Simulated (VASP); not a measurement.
# ReP (Fm-3m) in VASP: further runs

ReP is run at these levels: r2SCAN, r2SCAN+D3(BJ); tasks: single point.

Program: VASP 6.6.1. These are calculated values, not measurements. Logs are shortened: lines on timing, memory, paths and dates and some standing lists are left out, and cuts for length are marked.

### Step 1. The cell of the first run

Symmetry: Fm-3m, No. 225, cubic system. The conventional cell has a = 4.892 Å, b = 4.892 Å, c = 4.892 Å, α = 90.00°, β = 90.00°, γ = 90.00°. Re (site symmetry m-3m) has 6 P at 2.45 Å within 3.2 Å. P (site symmetry m-3m) has 6 Re at 2.45 Å within 3.2 Å.

### Step 2. Single point, r2SCAN (14.63 Å³/atom)

Contents of POSCAR:

```
ReP
1.0
    0.0000000000      2.4458509780      2.4458509780
    2.4458509780      0.0000000000      2.4458509780
    2.4458509780      2.4458509780      0.0000000000
Re P
1 1
Direct
    0.5000000000      0.5000000000      0.5000000000
    0.0000000000      0.0000000000      0.0000000000
```

Contents of INCAR.step1:

```
ALGO = Normal ; EDIFF = 1E-4
ENCUT = 520 ; GGA = PE
ISMEAR = 0 ; LASPH = T
LCHARG = F ; LREAL = F
LWAVE = T ; NBANDS = 13
NELM = 60 ; PREC = Accurate
SIGMA = 0.05
```

Contents of INCAR.step2:

```
ALGO = Normal ; EDIFF = 1E-6
ENCUT = 520 ; ISIF = 2
ISMEAR = 0 ; ISTART = 1
LASPH = T ; LCHARG = T
LELF = T ; LMIXTAU = T
LREAL = F ; LVHAR = T
LWAVE = F ; METAGGA = R2SCAN
NBANDS = 13 ; NELM = 60
PREC = Accurate ; SIGMA = 0.05
```

Contents of KPOINTS:

```
k-points
0
Gamma
  12 12 12
```

Potentials or basis: VASP PAW PBE potentials, release 64 (Re, P).

Launch:

```sh
$ cat potpaw_PBE.64/Re/POTCAR potpaw_PBE.64/P/POTCAR > POTCAR
$ cp INCAR.step1 INCAR
$ mpirun -np 1 vasp_std > vasp.out
$ cp INCAR.step2 INCAR
$ mpirun -np 1 vasp_std > vasp.out
```

OUTCAR:

```text
EDIFF = 1E-6
   ENCUT = 520
   ISIF = 2
   ISMEAR = 0
   ISTART = 1
   LASPH = T
   LREAL = F
   METAGGA = R2SCAN
   NELM = 60
   PREC = Accurate

 ion  position               nearest neighbor table
   1  0.500  0.500  0.500-   2 2.45   2 2.45   2 2.45   2 2.45   2 2.45   2 2.45
   2  0.000  0.000  0.000-   1 2.45   1 2.45   1 2.45   1 2.45   1 2.45   1 2.45

  LATTYP: Found a face centered cubic cell.
 ALAT       =     4.8917019560

  Lattice vectors:

 A1 = (   0.0000000000,   2.4458509780,   2.4458509780)
 A2 = (   2.4458509780,   0.0000000000,   2.4458509780)
 A3 = (   2.4458509780,   2.4458509780,   0.0000000000)

Analysis of symmetry for initial positions (statically):
=====================================================================
 Subroutine PRICEL returns:
 Original cell was already a primitive cell.

 Routine SETGRP: Setting up the symmetry group for a
 face centered cubic supercell.

 Subroutine GETGRP returns: Found 48 space group operations
 (whereof 48 operations were pure point group operations)
 out of a pool of 48 trial point group operations.

The static configuration has the point symmetry O_h .

Analysis of symmetry for dynamics (positions and initial velocities):
=====================================================================
 Subroutine PRICEL returns:
 Original cell was already a primitive cell.

 Routine SETGRP: Setting up the symmetry group for a
 face centered cubic supercell.

 Subroutine GETGRP returns: Found 48 space group operations
 (whereof 48 operations were pure point group operations)
 out of a pool of 48 trial point group operations.

The dynamic configuration has the point symmetry O_h .

 Subroutine INISYM returns: Found 48 space group operations
 (whereof 48 operations are pure point group operations),
 and found     1 'primitive' translations

----------------------------------------------------------------------------------------

                                     Primitive cell

  volume of cell :      29.2631

  direct lattice vectors                    reciprocal lattice vectors
     0.000000000  2.445850978  2.445850978    -0.204427827  0.204427827  0.204427827
     2.445850978  0.000000000  2.445850978     0.204427827 -0.204427827  0.204427827
     2.445850978  2.445850978  0.000000000     0.204427827  0.204427827 -0.204427827

  length of vectors
     3.458955625  3.458955625  3.458955625     0.354079382  0.354079382  0.354079382

  position of ions in fractional coordinates (direct lattice)
     0.500000000  0.500000000  0.500000000
     0.000000000  0.000000000  0.000000000

  ion indices of the primitive-cell ions
   primitive index   ion index
                 1           1
                 2           2

----------------------------------------------------------------------------------------

 KPOINTS: k-points

Automatic generation of k-mesh.
 Grid dimensions read from file:
 generate k-points for:   12   12   12

 Generating k-lattice:

  Cartesian coordinates                     Fractional coordinates (reciprocal lattice)
    -0.017035652  0.017035652  0.017035652     0.083333333  0.000000000  0.000000000
     0.017035652 -0.017035652  0.017035652     0.000000000  0.083333333  0.000000000
     0.017035652  0.017035652 -0.017035652     0.000000000  0.000000000  0.083333333

  Length of vectors
     0.029506615  0.029506615  0.029506615

  Shift w.r.t. Gamma in fractional coordinates (k-lattice)
     0.000000000  0.000000000  0.000000000

 Subroutine IBZKPT returns following result:
 ===========================================

 Found     72 irreducible k-points:

 Following reciprocal coordinates:
            Coordinates               Weight
  0.000000  0.000000  0.000000      1.000000
  0.083333  0.000000  0.000000      8.000000
  0.166667  0.000000  0.000000      8.000000
  0.250000  0.000000  0.000000      8.000000
  0.333333  0.000000  0.000000      8.000000
  0.416667  0.000000  0.000000      8.000000
[... 16 lines left out ...]
  0.500000  0.166667  0.000000     24.000000
 -0.416667  0.166667  0.000000     24.000000
 [... further k-points ...]
   k-points           NKPTS =     72   k-points in BZ     NKDIM =     72   number of bands    NBANDS=     13
   number of dos      NEDOS =    301   number of ions     NIONS =      2
   total plane-waves  NPLWV =  21952
   dimension x,y,z NGX =    28 NGY =   28 NGZ =   28
   dimension x,y,z NGXF=    56 NGYF=   56 NGZF=   56
   ions per type =               1   1
   NGX,Y,Z   is equivalent  to a cutoff of  13.46, 13.46, 13.46 a.u.
   NGXF,Y,Z  is equivalent  to a cutoff of  26.91, 26.91, 26.91 a.u.
 SYSTEM =  unknown system
   PREC   = accura    normal or accurate (medium, high low for compatibility)
   ISTART =      1    job   : 0-new  1-cont  2-samecut
   ICHARG =      0    charge: 1-file 2-atom 10-const
   ISPIN  =      1    spin polarized calculation?
   LNONCOLLINEAR =      F non collinear calculations
   LSORBIT =      F    spin-orbit coupling
   LASPH  =      T    aspherical Exc in radial PAW
   ENCUT  =  520.0 eV  38.22 Ry    6.18 a.u.   6.43  6.43  6.43*2*pi/ulx,y,z
   NELM   =     60;   NELMIN=  2; NELMDL=  0     # of ELM steps
   EDIFF  = 0.1E-05   stopping-criterion for ELM
   LREAL  =      F    real-space projection
   EDIFFG = 0.1E-04   stopping-criterion for IOM
   NSW    =      0    number of steps for IOM
   IBRION =     -1    ionic relax: 0-MD 1-quasi-New 2-CG
   NFREE  =      0    steps in history (QN), initial steepest desc. (CG)
   ISIF   =      2    stress and relaxation
   ISYM   =      2    0-nonsym 1-usesym 2-fastsym
   POTIM  = 0.5000    time-step for ionic-motion
   TEBEG  =    0.0;   TEEND  =   0.0 temperature during run
   PSTRESS=    0.0 pullay stress
   NELECT =      12.0000    total number of electrons
   NUPDOWN=      -1.0000    fix difference up-down
   EMIN   =  10.00;   EMAX   =-10.00  energy-range for DOS
   EFERMI =   0.00;   METHOD = LEGACY
   ISMEAR =     0;   SIGMA  =   0.05  broadening in eV -4-tet -1-fermi 0-gaus
   EFERMI_NEDOS =   21; number of points for ismear=-14 and -15
   IALGO  =     38    algorithm
   IMIX   =      4    mixing-type and parameters
     AMIX     =   0.40;   BMIX     =  1.00
     AMIX_MAG =   1.60;   BMIX_MAG =  1.00
  volume/ion in A,a.u.               =      14.63        98.74
  Fermi-wavevector in a.u.,A,eV,Ry     =   1.216266  2.298410 20.127141  1.479303
  Thomas-Fermi vector in A             =   2.351626
   LORBIT       =      0    0 simple, 1 ext, 2 COOP (PROOUT), +10 PAW based schemes
   METAGGA = R2SCAN    functional components
   LHFCALC =     F    Hartree Fock is set to
   AEXX    =    0.0000 exact exchange contribution
   IVDW    =     0    specifies the selected vdW correction
   LEPSILON=     F    determine dielectric tensor
   LRPA    =     F    only Hartree local field effects (RPA)
 non-spin polarized calculation
 Gauss-broadening in eV      SIGMA  =   0.05
  energy-cutoff  :      520.00
  volume of cell :       29.26
 maximum number of plane-waves:       817
 NGX is ok and might be reduce to    28

 number of electron      12.0000000 magnetization

 Free energy of the ion-electron system (eV)
  ---------------------------------------------------
  ext. energy  EPLUGINS =         0.00000000
  ---------------------------------------------------
  free energy    TOTEN  =       -60.11301057 eV

  energy without entropy =      -60.11005234  energy(sigma->0) =      -60.11153145

 E-fermi :   9.1446     XC(G=0): -13.3365

 val. band max:        9.1417536172   @ k =  -0.2500   0.0833   0.0000
 cond. band min:       9.1591209973   @ k =  -0.4167   0.3333   0.0833
 fundamental gap:      0.0173673800
 Fermi energy:         9.1446092164

 k-point     1 :       0.0000    0.0000    0.0000
  band No.  band energies     occupation
      1      -6.3211      2.00000
      2       6.1074      2.00000
      3       6.1074      2.00000
      4       6.1074      2.00000
      5       6.5211      2.00000
      6       6.5211      2.00000
      7       8.7671      2.00000
      8       8.7671      2.00000
      9       8.7671      2.00000
     10      16.1974      0.00000
     11      19.0474      0.00000
     12      23.2738      0.00000
     13      23.2738      0.00000

 k-point     2 :       0.0833    0.0000    0.0000
  band No.  band energies     occupation
      1      -6.1761      2.00000
      2       5.7095      2.00000
      3       5.8619      2.00000
      4       5.8619      2.00000
      5       6.3403      2.00000
      6       6.3403      2.00000
      7       8.7044      2.00000
      8       9.5020      0.00000
      9       9.5020      0.00000
     10      16.7011      0.00000
     11      19.2224      0.00000
     12      22.5750      0.00000
     13      22.8589      0.00000

 k-point     3 :       0.1667    0.0000    0.0000
  band No.  band energies     occupation
      1      -5.7500      2.00000
      2       4.6694      2.00000
      3       4.9949      2.00000
      4       4.9949      2.00000
      5       6.6862      2.00000
      6       6.6862      2.00000
      7       8.6540      2.00000
      8      10.9242      0.00000
      9      10.9242      0.00000
     10      17.6541      0.00000
     11      19.2433      0.00000
     12      21.6226      0.00000
     13      21.6226      0.00000

 k-point     4 :       0.2500    0.0000    0.0000
  band No.  band energies     occupation
      1      -5.0709      2.00000
      2       3.3091      2.00000
      3       4.2103      2.00000
      4       4.2103      2.00000
      5       7.2699      2.00000
      6       7.2699      2.00000
      7       8.7611      2.00000
      8      12.5302      0.00000
      9      12.5302      0.00000
     10      16.7610      0.00000
     11      19.9402      0.00000
     12      19.9402      0.00000
     13      20.2555      0.00000

 k-point     5 :       0.3333    0.0000    0.0000
  band No.  band energies     occupation
      1      -4.1953      2.00000
      2       1.8847      2.00000
      3       3.6232      2.00000
      4       3.6232      2.00000
      5       7.9778      2.00000
      6       7.9778      2.00000
      7       9.0716      1.96110
      8      14.1119      0.00000
      9      14.1119      0.00000
     10      15.0113      0.00000
     11      18.3092      0.00000
     12      18.3092      0.00000
     13      22.0771      0.00000
[... 257 lines left out ...]
 k-point    22 :       0.4167    0.1667    0.0000
  band No.  band energies     occupation
      1      -3.7625      2.00000
      2       1.5270      2.00000
      3       3.4055      2.00000
      4       4.0228      2.00000
      5       7.2258      2.00000
      6       8.7248      2.00000
      7       9.6778      0.00000
      8      12.1614      0.00000
      9      14.1812      0.00000
     10      15.7845      0.00000
     11      17.1519      0.00000
     12      19.0298      0.00000
     13      20.9224      0.00000

 k-point    23 :       0.5000    0.1667    0.0000
  band No.  band energies     occupation
      1      -3.0995      2.00000
      2       0.7995      2.00000
      3       3.1433      2.00000
      4       3.5966      2.00000
      5       7.9464      2.00000
      6       9.0163      1.99972
      7       9.6032      0.00000
      8      13.1201      0.00000
      9      13.4636      0.00000
     10      15.2653      0.00000
     11      17.7211      0.00000
     12      18.9618      0.00000
     13      20.4792      0.00000

 k-point    24 :      -0.4167    0.1667    0.0000
  band No.  band energies     occupation
      1      -2.9210      2.00000
      2       0.5793      2.00000
      3       3.1726      2.00000
      4       3.3771      2.00000
      5       8.6586      2.00000
      6       8.7223      2.00000
      7       9.3852      0.00000
      8      12.8755      0.00000
      9      14.4655      0.00000
     10      14.5014      0.00000
     11      18.3030      0.00000
     12      18.8335      0.00000
     13      20.7151      0.00000

 [... further k-points ...]

------------------------ aborting loop because EDIFF is reached ----------------------------------------

  FORCE on cell =-STRESS in cart. coord.  units (eV):
  Direction    XX          YY          ZZ          XY          YZ          ZX
  --------------------------------------------------------------------------------------
  -------------------------------------------------------------------------------------
  Total        0.1987146      0.1987146      0.1987146      0.0000000      0.0000000      0.0000000
  in kB       10.8797884     10.8797884     10.8797884      0.0000000      0.0000000      0.0000000
  external PRESSURE =      10.8797884 kB  Pullay stress =       0.0000000 kB

 VOLUME and BASIS-vectors are now :
 -----------------------------------------------------------------------------
  energy-cutoff  :      520.00
  volume of cell :       29.26
      direct lattice vectors                 reciprocal lattice vectors
     0.000000000  2.445850978  2.445850978    -0.204427827  0.204427827  0.204427827
     2.445850978  0.000000000  2.445850978     0.204427827 -0.204427827  0.204427827
     2.445850978  2.445850978  0.000000000     0.204427827  0.204427827 -0.204427827

 POSITION                                       TOTAL-FORCE (eV/Angst)
 -----------------------------------------------------------------------------------
      2.44585      2.44585      2.44585        -0.000000     -0.000000     -0.000000
      0.00000      0.00000      0.00000         0.000000      0.000000      0.000000
 -----------------------------------------------------------------------------------
    total drift:                                0.000000      0.000000      0.000000

  FREE ENERGIE OF THE ION-ELECTRON SYSTEM (eV)
  ---------------------------------------------------
  free  energy   TOTEN  =       -60.1130105661 eV

  energy  without entropy=      -60.1100523429  energy(sigma->0) =      -60.11153145
```

Wall time 54 s (1 thread of Intel Xeon 6975P-C (Granite Rapids), shared host); peak memory 0.19 GiB.

Results:

```
Free energy            : -60.1130 eV
Pressure               : 1.1 GPa
Band gap on the k mesh : zero (bands 6 and 7 overlap by 0.80 eV)
```

Caveat: the PAW data sets were made with another functional, which shifts forces and pressure a little; spin-orbit coupling is left out, which moves the levels of the heavy elements.

### Step 3. Single point, r2SCAN

POSCAR is that of step 2.

Contents of INCAR.step1:

```
  ALGO = Normal
  EDIFF = 1E-4
  ENCUT = 520
  GGA = PE
  ISMEAR = 1
  LASPH = True
  LCHARG = False
  LREAL = False
  LWAVE = True
  NBANDS = 13
  NELM = 100
  PREC = Accurate
  SIGMA = 0.005
```

Contents of INCAR.step2:

```
  ALGO = Normal
  EDIFF = 1E-6
  ENCUT = 520
  ISIF = 2
  ISMEAR = 1
  ISTART = 1
  LASPH = True
  LCHARG = False
  LMIXTAU = True
  LREAL = False
  LWAVE = False
  METAGGA = R2SCAN
  NBANDS = 13
  NELM = 100
  PREC = Accurate
  SIGMA = 0.005
```

KPOINTS is that of step 2.

Potentials or basis: VASP PAW PBE potentials, release 64 (Re, P).

Launch:

```sh
$ cat potpaw_PBE.64/Re/POTCAR potpaw_PBE.64/P/POTCAR > POTCAR
$ cp INCAR.step1 INCAR
$ mpirun -np 1 vasp_std > vasp.out
$ cp INCAR.step2 INCAR
$ mpirun -np 1 vasp_std > vasp.out
```

It took 59 s on 1 thread of Intel Xeon 6975P-C (Granite Rapids), shared host; peak memory 0.18 GiB.

The run converged. Its results:

| Item | Value |
| --- | --- |
| Free energy | -60.1114 eV |
| Pressure | 1.2 GPa |
| Band gap on the k mesh | zero (bands 6 and 7 overlap by 0.80 eV) |

Levels at points of the mesh, in eV from the Fermi level:
| k point | band 4 | band 5 | band 6 | band 7 | band 8 | band 9 |
| --- | --- | --- | --- | --- | --- | --- |
| (0.00, 0.00, 0.00) | -3.05 | -2.63 | -2.63 | -0.38 | -0.38 | -0.38 |
| (0.50, 0.00, 0.00) | -6.01 | -0.25 | -0.25 | 0.67 | 3.76 | 6.54 |
| (0.50, 0.50, 0.00) | -2.75 | -2.75 | -1.44 | 0.54 | 0.54 | 0.61 |

Caveat: the PAW data sets were made with another functional, which shifts forces and pressure a little; spin-orbit coupling is left out, which moves the levels of the heavy elements.

### Step 4. Single point, r2SCAN

POSCAR is that of step 3.

Contents of INCAR.step1:

```
SYSTEM = ReP
ALGO = Normal
EDIFF = 1E-4
ENCUT = 520
GGA = PE
ISMEAR = 0
LASPH = .TRUE.
LCHARG = .FALSE.
LREAL = .FALSE.
LWAVE = .TRUE.
NBANDS = 13
NELM = 60
PREC = Accurate
SIGMA = 0.05
```

Contents of INCAR.step2:

```
SYSTEM = ReP
ALGO = Normal
EDIFF = 1E-7
ENCUT = 520
ISIF = 2
ISMEAR = 0
ISTART = 1
LASPH = .TRUE.
LCHARG = .FALSE.
LMIXTAU = .TRUE.
LREAL = .FALSE.
LWAVE = .FALSE.
METAGGA = R2SCAN
NBANDS = 13
NELM = 60
PREC = Accurate
SIGMA = 0.05
```

Contents of KPOINTS:

```
k-points
0
G
  12 12 12
  0 0 0
```

Launch:

```sh
$ cat potpaw_PBE.64/Re/POTCAR potpaw_PBE.64/P/POTCAR > POTCAR
$ cp INCAR.step1 INCAR
$ mpirun -np 1 vasp_std > vasp.out
$ cp INCAR.step2 INCAR
$ mpirun -np 1 vasp_std > vasp.out
```

Run time: 67 s. Hardware: 1 thread of Intel Xeon 6975P-C (Granite Rapids), shared host; peak memory 0.18 GiB.

Results (log left out):

* Free energy: -60.1130 eV
* Pressure: 1.1 GPa
* Band gap on the k mesh: zero (bands 6 and 7 overlap by 0.80 eV)

Levels at points of the mesh, in eV from the Fermi level:
```tsv
k point	band 3	band 4	band 5	band 6	band 7	band 8	band 9	band 10
(0.00, 0.00, 0.00)	-3.04	-3.04	-2.62	-2.62	-0.38	-0.38	-0.38	7.05
(0.50, 0.00, 0.00)	-6.00	-6.00	-0.24	-0.24	0.68	3.76	6.55	6.55
(0.50, 0.50, 0.00)	-5.00	-2.75	-2.75	-1.43	0.55	0.55	0.62	4.89
```

Caveat: the PAW data sets were made with another functional, which shifts forces and pressure a little; spin-orbit coupling is left out, which moves the levels of the heavy elements.

[end of part 1 of 2]
